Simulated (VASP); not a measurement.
# Li2Se (Fm-3m) in VASP: further runs

Li2Se is run at these levels: PBE; tasks: single point.

Everything below comes from runs of VASP 6.6.1. Logs are shortened: lines on timing, memory, paths and dates and some standing lists are left out, and cuts for length are marked.

**1. The cell of the first run**

The structure is cubic, space group Fm-3m (No. 225). Conventional cell: a = 5.987 Å, b = 5.987 Å, c = 5.987 Å, α = 90.00°, β = 90.00°, γ = 90.00°. Se (site symmetry m-3m) has 8 Li at 2.59 Å within 3.4 Å. Within 3.4 Å of Li (site symmetry -43m) lie 4 Se at 2.59 Å and 6 Li at 2.99 Å.

**2. Single point, PBE**

File INCAR:

```
PREC     = Accurate       # precision mode
ENCUT    = 750            # plane-wave cutoff, eV
EDIFF    = 1E-6           # SCF threshold, eV
ISMEAR   = 0              # smearing method
SIGMA    = 0.01           # smearing width, eV
LREAL    = F              # projectors in reciprocal space
LASPH    = T              # aspherical terms in the spheres
NELM     = 120            # most SCF steps
ALGO     = Normal         # electronic algorithm
ISIF     = 2              # what is computed and relaxed
LWAVE    = F              # write WAVECAR
LCHARG   = T              # write CHGCAR
GGA      = PE             # functional
LELF     = T              # ELF
LVHAR    = T            
NBANDS   = 13             # bands
GGA_COMPAT= F
```

File KPOINTS:

```
Automatic mesh
0
Gamma
  2 2 2
```

File POSCAR:

```
Li2Se
1.0
    0.0000000000      2.9935210614      2.9935210614
    2.9935210614      0.0000000000      2.9935210614
    2.9935210614      2.9935210614      0.0000000000
Se Li
1 2
Direct
    0.0000000000      0.0000000000      0.0000000000
    0.2500000000      0.2500000000      0.2500000000
    0.7500000000      0.7500000000      0.7500000000
```

Potentials or basis: VASP PAW PBE potentials, release 64 (Se, Li_sv).

Run with:

```sh
$ cat potpaw_PBE.64/Se/POTCAR potpaw_PBE.64/Li_sv/POTCAR > POTCAR
$ mpirun -np 1 vasp_std > vasp.out
```

OUTCAR:

```text
PREC = Accurate
   ENCUT = 750
   EDIFF = 1E-6
   ISMEAR = 0
   LREAL = F
   LASPH = T
   NELM = 120
   ISIF = 2
   GGA = PE

 ion  position               nearest neighbor table
   1  0.000  0.000  0.000-   2 2.59   3 2.59   3 2.59   3 2.59   3 2.59   2 2.59   2 2.59   2 2.59

   2  0.250  0.250  0.250-   1 2.59   1 2.59   1 2.59   1 2.59
   3  0.750  0.750  0.750-   1 2.59   1 2.59   1 2.59   1 2.59

  LATTYP: Found a face centered cubic cell.
 ALAT       =     5.9870421228

  Lattice vectors:

 A1 = (   0.0000000000,   2.9935210614,   2.9935210614)
 A2 = (   2.9935210614,   0.0000000000,   2.9935210614)
 A3 = (   2.9935210614,   2.9935210614,   0.0000000000)

Analysis of symmetry for initial positions (statically):
=====================================================================
 Subroutine PRICEL returns:
 Original cell was already a primitive cell.

 Routine SETGRP: Setting up the symmetry group for a
 face centered cubic supercell.

 Subroutine GETGRP returns: Found 48 space group operations
 (whereof 48 operations were pure point group operations)
 out of a pool of 48 trial point group operations.

The static configuration has the point symmetry O_h .

Analysis of symmetry for dynamics (positions and initial velocities):
=====================================================================
 Subroutine PRICEL returns:
 Original cell was already a primitive cell.

 Routine SETGRP: Setting up the symmetry group for a
 face centered cubic supercell.

 Subroutine GETGRP returns: Found 48 space group operations
 (whereof 48 operations were pure point group operations)
 out of a pool of 48 trial point group operations.

The dynamic configuration has the point symmetry O_h .

 Subroutine INISYM returns: Found 48 space group operations
 (whereof 48 operations are pure point group operations),
 and found     1 'primitive' translations

----------------------------------------------------------------------------------------

                                     Primitive cell

  volume of cell :      53.6509

  direct lattice vectors                    reciprocal lattice vectors
     0.000000000  2.993521061  2.993521061    -0.167027387  0.167027387  0.167027387
     2.993521061  0.000000000  2.993521061     0.167027387 -0.167027387  0.167027387
     2.993521061  2.993521061  0.000000000     0.167027387  0.167027387 -0.167027387

  length of vectors
     4.233478084  4.233478084  4.233478084     0.289299920  0.289299920  0.289299920

  position of ions in fractional coordinates (direct lattice)
     0.000000000  0.000000000  0.000000000
     0.250000000  0.250000000  0.250000000
     0.750000000  0.750000000  0.750000000

  ion indices of the primitive-cell ions
   primitive index   ion index
                 1           1
                 2           2
                 3           3

----------------------------------------------------------------------------------------

 KPOINTS: Automatic mesh

Automatic generation of k-mesh.
 Grid dimensions read from file:
 generate k-points for:    2    2    2

 Generating k-lattice:

  Cartesian coordinates                     Fractional coordinates (reciprocal lattice)
    -0.083513693  0.083513693  0.083513693     0.500000000  0.000000000  0.000000000
     0.083513693 -0.083513693  0.083513693     0.000000000  0.500000000  0.000000000
     0.083513693  0.083513693 -0.083513693     0.000000000  0.000000000  0.500000000

  Length of vectors
     0.144649960  0.144649960  0.144649960

  Shift w.r.t. Gamma in fractional coordinates (k-lattice)
     0.000000000  0.000000000  0.000000000

 Subroutine IBZKPT returns following result:
 ===========================================

 Found      3 irreducible k-points:

 Following reciprocal coordinates:
            Coordinates               Weight
  0.000000  0.000000  0.000000      1.000000
  0.500000  0.000000  0.000000      4.000000
  0.500000  0.500000  0.000000      3.000000
   k-points           NKPTS =      3   k-points in BZ     NKDIM =      3   number of bands    NBANDS=     13
   number of dos      NEDOS =    301   number of ions     NIONS =      3
   total plane-waves  NPLWV =  64000
   dimension x,y,z NGX =    40 NGY =   40 NGZ =   40
   dimension x,y,z NGXF=    80 NGYF=   80 NGZF=   80
   ions per type =               1   2
   NGX,Y,Z   is equivalent  to a cutoff of  15.71, 15.71, 15.71 a.u.
   NGXF,Y,Z  is equivalent  to a cutoff of  31.42, 31.42, 31.42 a.u.
 SYSTEM =  unknown system
   PREC   = accura    normal or accurate (medium, high low for compatibility)
   ISTART =      0    job   : 0-new  1-cont  2-samecut
   ICHARG =      2    charge: 1-file 2-atom 10-const
   ISPIN  =      1    spin polarized calculation?
   LNONCOLLINEAR =      F non collinear calculations
   LSORBIT =      F    spin-orbit coupling
   LASPH  =      T    aspherical Exc in radial PAW
   ENCUT  =  750.0 eV  55.12 Ry    7.42 a.u.   9.45  9.45  9.45*2*pi/ulx,y,z
   NELM   =    120;   NELMIN=  2; NELMDL= -5     # of ELM steps
   EDIFF  = 0.1E-05   stopping-criterion for ELM
   LREAL  =      F    real-space projection
   EDIFFG = 0.1E-04   stopping-criterion for IOM
   NSW    =      0    number of steps for IOM
   IBRION =     -1    ionic relax: 0-MD 1-quasi-New 2-CG
   NFREE  =      0    steps in history (QN), initial steepest desc. (CG)
   ISIF   =      2    stress and relaxation
   ISYM   =      2    0-nonsym 1-usesym 2-fastsym
   POTIM  = 0.5000    time-step for ionic-motion
   TEBEG  =    0.0;   TEEND  =   0.0 temperature during run
   PSTRESS=    0.0 pullay stress
   NELECT =      12.0000    total number of electrons
   NUPDOWN=      -1.0000    fix difference up-down
   EMIN   =  10.00;   EMAX   =-10.00  energy-range for DOS
   EFERMI =   0.00;   METHOD = LEGACY
   ISMEAR =     0;   SIGMA  =   0.01  broadening in eV -4-tet -1-fermi 0-gaus
   EFERMI_NEDOS =   21; number of points for ismear=-14 and -15
   IALGO  =     38    algorithm
   IMIX   =      4    mixing-type and parameters
     AMIX     =   0.40;   BMIX     =  1.00
     AMIX_MAG =   1.60;   BMIX_MAG =  1.00
  volume/ion in A,a.u.               =      17.88       120.68
  Fermi-wavevector in a.u.,A,eV,Ry     =   0.993748  1.877911 13.436230  0.987535
  Thomas-Fermi vector in A             =   2.125651
   LORBIT       =      0    0 simple, 1 ext, 2 COOP (PROOUT), +10 PAW based schemes
   GGA     = PE    functional components
   LHFCALC =     F    Hartree Fock is set to
   AEXX    =    0.0000 exact exchange contribution
   IVDW    =     0    specifies the selected vdW correction
   LEPSILON=     F    determine dielectric tensor
   LRPA    =     F    only Hartree local field effects (RPA)
 non-spin polarized calculation
 Gauss-broadening in eV      SIGMA  =   0.01
  energy-cutoff  :      750.00
  volume of cell :       53.65
 maximum number of plane-waves:      2498
 NGX is ok and might be reduce to    40

 number of electron      12.0000003 magnetization

 Free energy of the ion-electron system (eV)
  ---------------------------------------------------
  ext. energy  EPLUGINS =         0.00000000
  ---------------------------------------------------
  free energy    TOTEN  =       -10.48401425 eV

  energy without entropy =      -10.48401425  energy(sigma->0) =      -10.48401425

 E-fermi :   1.3581     XC(G=0):  -8.1891

 val. band max:        1.2832023046   @ k =   0.0000   0.0000   0.0000
 cond. band min:       4.1390462729   @ k =   0.5000   0.5000   0.0000
 fundamental gap:      2.8558439683
 Fermi energy:         1.3581469269

 k-point     1 :       0.0000    0.0000    0.0000
  band No.  band energies     occupation
      1     -43.7649      2.00000
      2     -43.7406      2.00000
      3     -10.0807      2.00000
      4       1.2832      2.00000
      5       1.2832      2.00000
      6       1.2832      2.00000
      7       4.6378      0.00000
      8       6.7474      0.00000
      9       6.7474      0.00000
     10       6.7474      0.00000
     11      11.7577      0.00000
     12      11.7577      0.00000
     13      12.0791      0.00000

 k-point     2 :       0.5000    0.0000    0.0000
  band No.  band energies     occupation
      1     -43.7524      2.00000
      2     -43.7524      2.00000
      3      -9.6949      2.00000
      4      -1.7190      2.00000
      5       0.7327      2.00000
      6       0.7327      2.00000
      7       6.3025      0.00000
      8       7.0924      0.00000
      9       7.0924      0.00000
     10       9.2487      0.00000
     11      12.6940      0.00000
     12      12.6940      0.00000
     13      13.7778      0.00000

 k-point     3 :       0.5000    0.5000    0.0000
  band No.  band energies     occupation
      1     -43.7563      2.00000
      2     -43.7482      2.00000
      3      -9.5781      2.00000
      4      -1.0736      2.00000
      5      -0.2153      2.00000
      6      -0.2153      2.00000
      7       4.1390      0.00000
      8       7.3200      0.00000
      9      11.5825      0.00000
     10      11.5825      0.00000
     11      12.7426      0.00000
     12      12.9389      0.00000
     13      12.9389      0.00000

------------------------ aborting loop because EDIFF is reached ----------------------------------------

  FORCE on cell =-STRESS in cart. coord.  units (eV):
  Direction    XX          YY          ZZ          XY          YZ          ZX
  --------------------------------------------------------------------------------------
  -------------------------------------------------------------------------------------
  Total        0.9836834      0.9836834      0.9836834      0.0000000      0.0000000     -0.0000000
  in kB       29.3757506     29.3757506     29.3757506      0.0000000      0.0000000     -0.0000000
  external PRESSURE =      29.3757506 kB  Pullay stress =       0.0000000 kB

 VOLUME and BASIS-vectors are now :
 -----------------------------------------------------------------------------
  energy-cutoff  :      750.00
  volume of cell :       53.65
      direct lattice vectors                 reciprocal lattice vectors
     0.000000000  2.993521061  2.993521061    -0.167027387  0.167027387  0.167027387
     2.993521061  0.000000000  2.993521061     0.167027387 -0.167027387  0.167027387
     2.993521061  2.993521061  0.000000000     0.167027387  0.167027387 -0.167027387

 POSITION                                       TOTAL-FORCE (eV/Angst)
 -----------------------------------------------------------------------------------
      0.00000      0.00000      0.00000        -0.000000      0.000000      0.000000
      1.49676      1.49676      1.49676         0.000000      0.000000     -0.000000
      4.49028      4.49028      4.49028        -0.000000     -0.000000     -0.000000
 -----------------------------------------------------------------------------------
    total drift:                                0.000000     -0.000000      0.000000

  FREE ENERGIE OF THE ION-ELECTRON SYSTEM (eV)
  ---------------------------------------------------
  free  energy   TOTEN  =       -10.4840142472 eV

  energy  without entropy=      -10.4840142472  energy(sigma->0) =      -10.48401425
```

It took 21 s on 1 thread of Intel Xeon 8259CL, shared host; peak memory 0.22 GiB.

What came out:

| Property | Result |
| --- | --- |
| Free energy | -10.4840 eV |
| Pressure | 2.9 GPa |
| Band gap on the k mesh | 2.86 eV (least direct gap 3.35 eV) |

Caveat: the k points lie up to 0.91 Å⁻¹ apart; the structure was generated, so it needn't be the stable form of Li2Se. A k mesh can miss the band edges.

(Continued in part 2 of 2.)
